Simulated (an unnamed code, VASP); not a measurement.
## K: VASP beside the unnamed code

```
K
1.0
     4.25485    0.00000    0.00000
     0.00000    4.25485    0.00000
     0.00000    0.00000    4.25485
K
1
Direct
  0.00000 0.00000 0.00000
```

Alike in both runs: task relaxation of cell and atoms; functional LDA; k mesh 8 × 8 × 8; occupations fermi-dirac, width 0.1 eV; no spin polarisation.

|  | VASP | unnamed code |
| --- | --- | --- |
| version | VASP 6.6.1 | unnamed code |
| potentials or method | VASP PAW LDA potentials, release 64 (K_sv), cutoff 600 eV | plane waves (420 eV) with PAW, scalar-relativistic |
| valence electrons in the cell | 9 | 9 |

The unnamed code gave:

- relaxed volume (Å³/atom): 69.06
- relaxed cell length with the largest relative difference (Å): 4.103

Task: What did VASP give for the same quantities?

Result: Relaxed volume (Å³/atom): 68.78; relaxed cell length with the largest relative difference (Å): 4.097.

LDA's correlation is that of Perdew and Zunger in VASP and of Perdew and Wang (1992) in the unnamed code.
